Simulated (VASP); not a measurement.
Here is a VASP 6.6.1 calculation.

Contents of INCAR:

```
SYSTEM = TePb
PREC = Accurate ; ENCUT = 500
EDIFF = 1E-6 ; ISMEAR = 0
SIGMA = 0.02 ; LREAL = .FALSE.
LASPH = .TRUE. ; NELM = 120
ALGO = Normal ; ISIF = 2
LWAVE = .FALSE. ; LCHARG = .FALSE.
GGA = PE ; NBANDS = 28
GGA_COMPAT = .FALSE.
```

File KPOINTS:

```
regular mesh
0
G
  6 6 4
  0 0 0
```

POSCAR

```
TePb
1.0
    4.7512552195      0.0000000000      0.0000000000
    0.0000000000      4.7512552195      0.0000000000
    0.0000000000      0.0000000000      6.4529088164
Pb Te
2 2
Direct
    0.0000000000      0.0000000000      0.0000000000
    0.5000000000      0.5000000000      0.5000000000
    0.5000000000      0.5000000000      0.0000000000
    0.0000000000      0.0000000000      0.5000000000
```

Potentials or basis: VASP PAW PBE potentials, release 64 (Pb_d, Te).

Command:

```bash
$ cat potpaw_PBE.64/Pb_d/POTCAR potpaw_PBE.64/Te/POTCAR > POTCAR
$ mpirun -np 1 vasp_std > vasp.out
```

**Question.** Estimate the band gap on the k mesh.

**Answer.** 0.81 eV.

**Question.** What does it give for the pressure?

**Answer.** -0.8 GPa.

Stress tensor (GPa, compression positive):
```
-2.26  0.00  0.00
 0.00 -2.26  0.00
 0.00  0.00  2.04
```

Caveat: spin-orbit coupling is left out, which moves the levels of the heavy elements. A k mesh can miss the band edges.

The PBE single point behind this (4 atoms in its input) took 2.6 min on one MPI rank of Intel Xeon 8259CL. The host was shared with other jobs, which can slow a run.
